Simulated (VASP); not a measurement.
A run of VASP 6.6.1:

The input INCAR:

```
SYSTEM = RbHg7F16
PREC = Accurate
ENCUT = 520
EDIFF = 1E-8
ISMEAR = -1
SIGMA = 0.01
LREAL = .False.
LASPH = .True.
NELM = 120
ALGO = Normal
ISIF = 2
LWAVE = .False.
LCHARG = .False.
GGA = PE
LEFG = .True.
NELECT = 206.0
ISYM = 0
NBANDS = 120
GGA_COMPAT = .False.
```

The input KPOINTS:

```
Automatic mesh
0
Gamma
  3 3 3
  0.5 0.5 0.5
```

POSCAR

```
RbHg7F16
1.0
    0.0000000000      5.5400000000      5.5400000000
    5.5400000000      0.0000000000      5.5400000000
    5.5400000000      5.5400000000      0.0000000000
Rb Hg F
1 7 16
Direct
    0.0000000000      0.0000000000      0.0000000000
    0.0000000000      0.0000000000      0.5000000000
    0.0000000000      0.5000000000      0.0000000000
    0.0000000000      0.5000000000      0.5000000000
    0.5000000000      0.0000000000      0.0000000000
    0.5000000000      0.0000000000      0.5000000000
    0.5000000000      0.5000000000      0.0000000000
    0.5000000000      0.5000000000      0.5000000000
    0.1250000000      0.1250000000      0.1250000000
    0.1250000000      0.1250000000      0.6250000000
    0.1250000000      0.6250000000      0.1250000000
    0.1250000000      0.6250000000      0.6250000000
    0.6250000000      0.1250000000      0.1250000000
    0.6250000000      0.1250000000      0.6250000000
    0.6250000000      0.6250000000      0.1250000000
    0.6250000000      0.6250000000      0.6250000000
    0.3750000000      0.3750000000      0.3750000000
    0.3750000000      0.3750000000      0.8750000000
    0.3750000000      0.8750000000      0.3750000000
    0.3750000000      0.8750000000      0.8750000000
    0.8750000000      0.3750000000      0.3750000000
    0.8750000000      0.3750000000      0.8750000000
    0.8750000000      0.8750000000      0.3750000000
    0.8750000000      0.8750000000      0.8750000000
```

Potentials or basis: VASP PAW PBE potentials, release 64 (Rb_sv, Hg, F).

Launch:

```bash
$ cat potpaw_PBE.64/Rb_sv/POTCAR potpaw_PBE.64/Hg/POTCAR potpaw_PBE.64/F/POTCAR > POTCAR
$ mpirun -np 1 vasp_std > vasp.out
```

Hardware: 1 thread of Intel(R) Xeon(R) Platinum 8488C (Sapphire Rapids), with other jobs on the host.

**Question.** Estimate the wall time of this run.

**Answer.** Wall time 58 min on 1 thread of Intel(R) Xeon(R) Platinum 8488C (Sapphire Rapids) (shared host), peak memory 1.5 GiB. Counts: scf iterations 20, k points 56.
